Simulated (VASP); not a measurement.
# Te2Mo in VASP: further runs

The runs below take Te2Mo through single point, with PBE+D3(BJ).

Everything below comes from runs of VASP 6.6.1. Logs are shortened: lines on timing, memory, paths and dates and some standing lists are left out, and cuts for length are marked.

## (1) The cell of the first run

The cell holds a slab with vacuum, 3 atoms: a = 3.307 Å, b = 3.307 Å, c = 32.000 Å, α = 90.00°, β = 90.00°, γ = 120.00°.

## (2) Single point, PBE+D3(BJ)

The input, INCAR:

```
SYSTEM = Te2Mo
PREC = Accurate ; ENCUT = 400
EDIFF = 1E-6 ; ISMEAR = 0
SIGMA = 0.1 ; LREAL = .False.
LASPH = .True. ; NELM = 120
ALGO = Normal ; ISIF = 2
LWAVE = .False. ; LCHARG = .True.
LDIPOL = .True. ; IDIPOL = 3
DIPOL = 0.5 0.5 0.500 ; GGA = PE
IVDW = 12 ; LELF = .True.
LVHAR = .True. ; LVACPOTAV = .True.
NBANDS = 20 ; GGA_COMPAT = .False.
NELMDL = -8
```

The input, KPOINTS:

```
regular mesh
0
Gamma
  15 15 1
  0 0 0
```

The input, POSCAR:

```
Te2Mo
1.0
    3.3070000000      0.0000000000      0.0000000000
   -1.6535000000      2.8639460103      0.0000000000
    0.0000000000      0.0000000000     32.0000000000
Mo Te
1 2
Direct
    0.0000000000      0.0000000000      0.5000000000
    0.3333333333      0.6666666667      0.5540937500
    0.6666666667      0.3333333333      0.4459062500
```

Potentials or basis: VASP PAW PBE potentials, release 64 (Mo_sv, Te).

Run with:

```bash
cat potpaw_PBE.64/Mo_sv/POTCAR potpaw_PBE.64/Te/POTCAR > POTCAR
mpirun -np 1 vasp_std > vasp.out
```

OUTCAR:

```text
SYSTEM = Te2Mo
   PREC = Accurate
   ENCUT = 400
   EDIFF = 1E-6
   ISMEAR = 0
   LREAL = .False.
   LASPH = .True.
   NELM = 120
   ISIF = 2
   GGA = PE
   IVDW = 12
   NELMDL = -8
 IVDW          = 12

 ion  position               nearest neighbor table
   1  0.000  0.000  0.500-   2 2.58   3 2.58   2 2.58   3 2.58   3 2.58   2 2.58
   2  0.333  0.667  0.554-   1 2.58   1 2.58   1 2.58
   3  0.667  0.333  0.446-   1 2.58   1 2.58   1 2.58

  LATTYP: Found a hexagonal cell.
 ALAT       =     3.3070000000
 C/A-ratio  =     9.6764439069

  Lattice vectors:

 A1 = (   3.3070000000,   0.0000000000,   0.0000000000)
 A2 = (  -1.6535000000,   2.8639460103,   0.0000000000)
 A3 = (   0.0000000000,   0.0000000000,  32.0000000000)

Analysis of symmetry for initial positions (statically):
=====================================================================
 Subroutine PRICEL returns:
 Original cell was already a primitive cell.

 Routine SETGRP: Setting up the symmetry group for a
 hexagonal supercell.

 Subroutine GETGRP returns: Found 12 space group operations
 (whereof 12 operations were pure point group operations)
 out of a pool of 24 trial point group operations.

The static configuration has the point symmetry D_3d.

Analysis of symmetry for dynamics (positions and initial velocities):
=====================================================================
 Subroutine PRICEL returns:
 Original cell was already a primitive cell.

 Routine SETGRP: Setting up the symmetry group for a
 hexagonal supercell.

 Subroutine GETGRP returns: Found 12 space group operations
 (whereof 12 operations were pure point group operations)
 out of a pool of 24 trial point group operations.

The dynamic configuration has the point symmetry D_3d.

 Subroutine INISYM returns: Found 12 space group operations
 (whereof 12 operations are pure point group operations),
 and found     1 'primitive' translations

----------------------------------------------------------------------------------------

                                     Primitive cell

  volume of cell :     303.0742

  direct lattice vectors                    reciprocal lattice vectors
     3.307000000  0.000000000  0.000000000     0.302388872  0.174584297  0.000000000
    -1.653500000  2.863946010  0.000000000     0.000000000  0.349168593  0.000000000
     0.000000000  0.000000000 32.000000000     0.000000000  0.000000000  0.031250000

  length of vectors
     3.307000000  3.307000000 32.000000000     0.349168593  0.349168593  0.031250000

  position of ions in fractional coordinates (direct lattice)
     0.000000000  0.000000000  0.500000000
     0.333333333  0.666666667  0.554093750
     0.666666667  0.333333333  0.445906250

  ion indices of the primitive-cell ions
   primitive index   ion index
                 1           1
                 2           2
                 3           3

----------------------------------------------------------------------------------------

 KPOINTS: regular mesh

Automatic generation of k-mesh.
 Grid dimensions read from file:
 generate k-points for:   15   15    1

 Generating k-lattice:

  Cartesian coordinates                     Fractional coordinates (reciprocal lattice)
     0.020159258  0.011638953  0.000000000     0.066666667  0.000000000  0.000000000
     0.000000000  0.023277906  0.000000000     0.000000000  0.066666667  0.000000000
     0.000000000  0.000000000  0.031250000     0.000000000  0.000000000  1.000000000

  Length of vectors
     0.023277906  0.023277906  0.031250000

  Shift w.r.t. Gamma in fractional coordinates (k-lattice)
     0.000000000  0.000000000  0.000000000

 Subroutine IBZKPT returns following result:
 ===========================================

 Found     27 irreducible k-points:

 Following reciprocal coordinates:
            Coordinates               Weight
  0.000000  0.000000  0.000000      1.000000
  0.066667  0.000000  0.000000      6.000000
  0.133333  0.000000  0.000000      6.000000
  0.200000 -0.000000  0.000000      6.000000
  0.266667  0.000000  0.000000      6.000000
  0.333333 -0.000000  0.000000      6.000000
[... 16 lines left out ...]
  0.333333  0.200000  0.000000     12.000000
  0.400000  0.200000  0.000000      6.000000
 [... further k-points ...]
   k-points           NKPTS =     27   k-points in BZ     NKDIM =     27   number of bands    NBANDS=     20
   number of dos      NEDOS =    301   number of ions     NIONS =      3
   total plane-waves  NPLWV = 120960
   dimension x,y,z NGX =    24 NGY =   24 NGZ =  210
   dimension x,y,z NGXF=    48 NGYF=   48 NGZF=  420
   ions per type =               1   2
   NGX,Y,Z   is equivalent  to a cutoff of  12.07, 12.07, 10.91 a.u.
   NGXF,Y,Z  is equivalent  to a cutoff of  24.13, 24.13, 21.82 a.u.
 SYSTEM =  Te2Mo
   PREC   = accura    normal or accurate (medium, high low for compatibility)
   ISTART =      0    job   : 0-new  1-cont  2-samecut
   ICHARG =      2    charge: 1-file 2-atom 10-const
   ISPIN  =      1    spin polarized calculation?
   LNONCOLLINEAR =      F non collinear calculations
   LSORBIT =      F    spin-orbit coupling
   LASPH  =      T    aspherical Exc in radial PAW
   ENCUT  =  400.0 eV  29.40 Ry    5.42 a.u.   5.39  5.39 52.18*2*pi/ulx,y,z
   NELM   =    120;   NELMIN=  2; NELMDL= -8     # of ELM steps
   EDIFF  = 0.1E-05   stopping-criterion for ELM
   LREAL  =      F    real-space projection
   EDIFFG = 0.1E-04   stopping-criterion for IOM
   NSW    =      0    number of steps for IOM
   IBRION =     -1    ionic relax: 0-MD 1-quasi-New 2-CG
   NFREE  =      0    steps in history (QN), initial steepest desc. (CG)
   ISIF   =      2    stress and relaxation
   ISYM   =      2    0-nonsym 1-usesym 2-fastsym
   POTIM  = 0.5000    time-step for ionic-motion
   TEBEG  =    0.0;   TEEND  =   0.0 temperature during run
   PSTRESS=    0.0 pullay stress
   NELECT =      26.0000    total number of electrons
   NUPDOWN=      -1.0000    fix difference up-down
   EMIN   =  10.00;   EMAX   =-10.00  energy-range for DOS
   EFERMI =   0.00;   METHOD = LEGACY
   ISMEAR =     0;   SIGMA  =   0.10  broadening in eV -4-tet -1-fermi 0-gaus
   EFERMI_NEDOS =   21; number of points for ismear=-14 and -15
   IALGO  =     38    algorithm
   IMIX   =      4    mixing-type and parameters
[... 23 lines left out ...]

 dipolmoment           0.000000      0.000000     -0.000000 electrons x Angstroem

 Free energy of the ion-electron system (eV)
  ---------------------------------------------------
  ext. energy  EPLUGINS =         0.00000000
  ---------------------------------------------------
  free energy    TOTEN  =       -16.57982423 eV

  energy without entropy =      -16.57674521  energy(sigma->0) =      -16.57828472

 E-fermi :  -0.9493     XC(G=0):  -2.7689

 val. band max:       -1.0628591420   @ k =   0.2667   0.2667   0.0000
 cond. band min:      -0.8742957700   @ k =   0.2667   0.2667   0.0000
 fundamental gap:      0.1885633720
 Fermi energy:        -0.9492692296

 k-point     1 :       0.0000    0.0000    0.0000
  band No.  band energies     occupation
      1     -62.1855      2.00000
      2     -36.4947      2.00000
      3     -36.2668      2.00000
      4     -36.2668      2.00000
      5     -15.4399      2.00000
      6     -14.2659      2.00000
[... 12 lines left out ...]
     19       3.4906      0.00000
     20       3.8612      0.00000

 k-point     2 :       0.0667    0.0000    0.0000
  band No.  band energies     occupation
      1     -62.1844      2.00000
      2     -36.4916      2.00000
      3     -36.2789      2.00000
      4     -36.2695      2.00000
      5     -15.3564      2.00000
      6     -14.2166      2.00000
[... 12 lines left out ...]
     19       3.3221      0.00000
     20       3.5892      0.00000

 k-point     3 :       0.1333    0.0000    0.0000
  band No.  band energies     occupation
      1     -62.1813      2.00000
      2     -36.4831      2.00000
      3     -36.3130      2.00000
      4     -36.2771      2.00000
      5     -15.1099      2.00000
      6     -14.0712      2.00000
[... 12 lines left out ...]
     19       3.2460      0.00000
     20       3.5652      0.00000

 k-point     4 :       0.2000   -0.0000    0.0000
  band No.  band energies     occupation
      1     -62.1767      2.00000
      2     -36.4707      2.00000
      3     -36.3631      2.00000
      4     -36.2883      2.00000
      5     -14.7131      2.00000
      6     -13.8376      2.00000
[... 12 lines left out ...]
     19       3.4722      0.00000
     20       3.9678      0.00000

 k-point     5 :       0.2667    0.0000    0.0000
  band No.  band energies     occupation
      1     -62.1714      2.00000
      2     -36.4569      2.00000
      3     -36.4194      2.00000
      4     -36.3012      2.00000
      5     -14.1930      2.00000
      6     -13.5286      2.00000
[... 12 lines left out ...]
     19       4.0507      0.00000
     20       4.5288      0.00000

 k-point     6 :       0.3333   -0.0000    0.0000
  band No.  band energies     occupation
      1     -62.1664      2.00000
      2     -36.4755      2.00000
      3     -36.4408      2.00000
      4     -36.3135      2.00000
      5     -13.6179      2.00000
      6     -13.1483      2.00000
[... 12 lines left out ...]
     19       4.4413      0.00000
     20       4.5380      0.00000

 k-point     7 :       0.4000    0.0000    0.0000
  band No.  band energies     occupation
      1     -62.1624      2.00000
      2     -36.5167      2.00000
      3     -36.4305      2.00000
      4     -36.3231      2.00000
      5     -13.1591      2.00000
      6     -12.6619      2.00000
[... 12 lines left out ...]
     19       4.1248      0.00000
     20       4.8631      0.00000
[... 277 lines left out ...]
 k-point    20 :       0.4000    0.1333    0.0000
  band No.  band energies     occupation
      1     -62.1592      2.00000
      2     -36.5244      2.00000
      3     -36.4221      2.00000
      4     -36.3572      2.00000
      5     -12.7561      2.00000
      6     -12.1818      2.00000
[... 12 lines left out ...]
     19       4.9028      0.00000
     20       5.9402      0.00000

 k-point    21 :       0.2000    0.2000    0.0000
  band No.  band energies     occupation
      1     -62.1651      2.00000
      2     -36.4618      2.00000
      3     -36.4392      2.00000
      4     -36.3420      2.00000
      5     -13.4370      2.00000
      6     -13.1077      2.00000
[... 12 lines left out ...]
     19       4.8697      0.00000
     20       5.4159      0.00000

 k-point    22 :       0.2667    0.2000    0.0000
  band No.  band energies     occupation
      1     -62.1614      2.00000
      2     -36.4871      2.00000
      3     -36.4289      2.00000
      4     -36.3655      2.00000
      5     -12.9087      2.00000
      6     -12.7579      2.00000
[... 12 lines left out ...]
     19       5.1161      0.00000
     20       5.4840      0.00000

 k-point    23 :       0.3333    0.2000    0.0000
  band No.  band energies     occupation
      1     -62.1589      2.00000
      2     -36.5030      2.00000
      3     -36.4217      2.00000
      4     -36.3830      2.00000
      5     -12.6276      2.00000
      6     -12.3060      2.00000
[... 12 lines left out ...]
     19       4.9102      0.00000
     20       5.7993      0.00000

 k-point    24 :       0.4000    0.2000    0.0000
  band No.  band energies     occupation
      1     -62.1580      2.00000
      2     -36.5084      2.00000
      3     -36.4190      2.00000
      4     -36.3896      2.00000
      5     -12.5358      2.00000
      6     -12.0945      2.00000
[... 12 lines left out ...]
     19       4.5048      0.00000
     20       6.0709      0.00000

 [... further k-points ...]

------------------------ aborting loop because EDIFF is reached ----------------------------------------

 vacuum level on the upper side and lower side of the slab       (xc-potential included)        -0.108        -0.108

 Edisp (eV)   -1.37819

 E8    (eV) :    -0.6709

  FORCE on cell =-STRESS in cart. coord.  units (eV):
  Direction    XX          YY          ZZ          XY          YZ          ZX
  --------------------------------------------------------------------------------------
  -------------------------------------------------------------------------------------
  Total       8.03033     8.03033    11.64868     0.00000     0.00000    -0.00000
  in kB      42.45170    42.45170    61.57980     0.00000     0.00000    -0.00000
  external pressure =       48.83 kB  Pullay stress =        0.00 kB

 VOLUME and BASIS-vectors are now :
 -----------------------------------------------------------------------------
  energy-cutoff  :      400.00
  volume of cell :      303.07
      direct lattice vectors                 reciprocal lattice vectors
     3.307000000  0.000000000  0.000000000     0.302388872  0.174584297  0.000000000
    -1.653500000  2.863946010  0.000000000     0.000000000  0.349168593  0.000000000
     0.000000000  0.000000000 32.000000000     0.000000000  0.000000000  0.031250000

 POSITION                                       TOTAL-FORCE (eV/Angst)
 -----------------------------------------------------------------------------------
      0.00000      0.00000     16.00000         0.000000      0.000000      0.000000
     -0.00000      1.90930     17.73100         0.000000      0.000000      3.399946
      1.65350      0.95465     14.26900        -0.000000     -0.000000     -3.399946
 -----------------------------------------------------------------------------------
    total drift:                                0.000000      0.000000      0.000000

  FREE ENERGIE OF THE ION-ELECTRON SYSTEM (eV)
  ---------------------------------------------------
  free  energy   TOTEN  =       -17.9580173717 eV

  energy  without entropy=      -17.9549383546  energy(sigma->0) =      -17.95647786

 vacuum level on the upper side and lower side of the slab         3.188         3.188
```

Wall time 3.4 min (1 thread of Intel Xeon 8481C, shared host); peak memory 0.4 GiB.

What came out:

```
Free energy                     : -17.9580 eV
Largest force                   : 3.400 eV/Å
Band gap on the k mesh          : zero (bands 13 and 14 overlap by 0.04 eV)
Dispersion energy per atom      : -0.459 eV
Work function of the upper face : 4.14 eV
Work function of the lower face : 4.14 eV
```

Forces on the atoms (eV/Å):
```
Mo   0.000  0.000  0.000
Te   0.000  0.000  3.400
Te   0.000  0.000 -3.400
```

Caveat: spin-orbit coupling is left out, which moves the levels of the heavy elements.

## (3) Single point, PBE+D3(BJ)

This run uses another cell than the first one.

The input, INCAR:

```
SYSTEM = Te2Mo
PREC     = Accurate       ! precision mode
ENCUT    = 400            ! plane-wave cutoff, eV
EDIFF    = 1E-6           ! SCF threshold, eV
ISMEAR   = 0              ! smearing method
SIGMA    = 0.1            ! smearing width, eV
LREAL    = .FALSE.        ! projectors in reciprocal space
LASPH    = .TRUE.         ! aspherical terms in the spheres
NELM     = 120            ! most SCF steps
ALGO     = Normal         ! electronic algorithm
ISIF     = 2              ! what is computed and relaxed
LWAVE    = .FALSE.        ! write WAVECAR
LCHARG   = .TRUE.         ! write CHGCAR
LDIPOL   = .TRUE.       
IDIPOL   = 3            
DIPOL    = 0.5 0.5 0.500
GGA      = PE             ! functional
IVDW     = 12             ! dispersion correction
LELF     = .TRUE.         ! ELF
LVHAR    = .TRUE.       
LVACPOTAV= .TRUE.       
NBANDS   = 20             ! bands
GGA_COMPAT= .FALSE.      
NELMDL   = -8
```

The input, KPOINTS:

```
Automatic mesh
0
G
  15 15 1
  0 0 0
```

The input, POSCAR:

```
Te2Mo
1.0
    3.2380000000      0.0000000000      0.0000000000
   -1.6190000000      2.8041902575      0.0000000000
    0.0000000000      0.0000000000     32.0000000000
Mo Te
1 2
Direct
    0.0000000000      0.0000000000      0.5000000000
    0.3333333333      0.6666666667      0.5602031250
    0.6666666667      0.3333333333      0.4397968750
```

Potentials or basis: VASP PAW PBE potentials, release 64 (Mo_sv, Te).

Run with:

```bash
cat potpaw_PBE.64/Mo_sv/POTCAR potpaw_PBE.64/Te/POTCAR > POTCAR
mpirun -np 1 vasp_std > vasp.out
```

It took 5.1 min on 1 thread of Intel Xeon 8481C, shared host; peak memory 0.39 GiB.

Results (log left out):

* Free energy: -18.4248 eV
* Largest force: 0.608 eV/Å
* Band gap on the k mesh: zero (bands 13 and 14 overlap by 0.08 eV)
* Dispersion energy per atom: -0.458 eV
* Work function of the upper face: 4.08 eV
* Work function of the lower face: 4.08 eV

Forces on the atoms (eV/Å):
```
Mo   0.000  0.000  0.000
Te   0.000  0.000  0.608
Te   0.000  0.000 -0.608
```

Levels at points of the mesh, in eV from the Fermi level:
```csv
k point,band 10,band 11,band 12,band 13,band 14,band 15,band 16,band 17
"(0.00, 0.00, 0.00)",-1.95,-1.95,-0.42,-0.42,2.83,2.83,3.28,3.48
```

Caveat: spin-orbit coupling is left out, which moves the levels of the heavy elements.

## (4) Single point, PBE+D3(BJ)

This run uses another cell than the first one.

The input, INCAR:

```
PREC     = Accurate       # precision mode
ENCUT    = 400            # plane-wave cutoff, eV
EDIFF    = 1E-6           # SCF threshold, eV
ISMEAR   = 0              # smearing method
SIGMA    = 0.1            # smearing width, eV
LREAL    = False          # projectors in reciprocal space
LASPH    = True           # aspherical terms in the spheres
NELM     = 120            # most SCF steps
ALGO     = Normal         # electronic algorithm
ISIF     = 2              # what is computed and relaxed
LWAVE    = False          # write WAVECAR
LCHARG   = False          # write CHGCAR
LDIPOL   = True         
IDIPOL   = 3            
DIPOL    = 0.5 0.5 0.500
GGA      = PE             # functional
IVDW     = 12             # dispersion correction
NBANDS   = 20             # bands
GGA_COMPAT= False        
NELMDL   = -8
```

The input, KPOINTS:

```
Automatic mesh
0
Gamma
  15 15 1
```

The input, POSCAR:

```
Te2Mo
1.0
    3.5820000000      0.0000000000      0.0000000000
   -1.7910000000      3.1021029964      0.0000000000
    0.0000000000      0.0000000000     32.0000000000
Mo Te
1 2
Direct
    0.0000000000      0.0000000000      0.5000000000
    0.3333333333      0.6666666667      0.5602031250
    0.6666666667      0.3333333333      0.4397968750
```

Run with:

```bash
cat potpaw_PBE.64/Mo_sv/POTCAR potpaw_PBE.64/Te/POTCAR > POTCAR
mpirun -np 1 vasp_std > vasp.out
```

Run time: 3.3 min. Hardware: 1 thread of Intel Xeon 8481C, shared host; peak memory 0.39 GiB.

Results (log left out):

```yaml
Free_energy: -18.5052 eV
Largest_force: 1.114 eV/Å
Band_gap_on_the_k_mesh: zero (bands 13 and 14 overlap by 0.09 eV)
Dispersion_energy_per_atom: -0.374 eV
```

Forces in eV/Å, atoms in the order of the input:
```
Mo   0.000  0.000  0.000
Te   0.000  0.000 -1.114
Te   0.000  0.000  1.114
```

Levels at points of the mesh, in eV from the Fermi level:
| k point | band 11 | band 12 | band 13 | band 14 | band 15 | band 16 |
| --- | --- | --- | --- | --- | --- | --- |
| (0.00, 0.00, 0.00) | -1.19 | -0.65 | -0.65 | 1.22 | 1.22 | 3.11 |

Caveat: spin-orbit coupling is left out, which moves the levels of the heavy elements.

## (5) Overview

| cell | gap on the mesh (eV) | largest force (eV/Å) | work function (eV) |
| --- | --- | --- | --- |
| a = 3.307, b = 3.307, c = 32.000 Å, angles 90.0, 90.0, 120.0°, 3 atoms, atomic positions A | none | 3.40 | 4.14 |
| a = 3.238, b = 3.238, c = 32.000 Å, angles 90.0, 90.0, 120.0°, 3 atoms, atomic positions B | none | 0.61 | 4.08 |
| a = 3.582, b = 3.582, c = 32.000 Å, angles 90.0, 90.0, 120.0°, 3 atoms, atomic positions B | none | 1.11 | - |

Alike in all rows: task single point; level PBE+D3(BJ); potentials or basis VASP PAW PBE potentials, release 64 (Mo_sv, Te); no spin polarisation; k mesh 15 × 15 × 1; cutoff (eV) 400; smearing gaussian 0.1 eV.

Caveats: spin-orbit coupling is left out, which moves the levels of the heavy elements.

Absolute energies hang on the potentials; compare differences alone.

The gap in the log of VASP goes by the Fermi energy; the results here count the filled bands.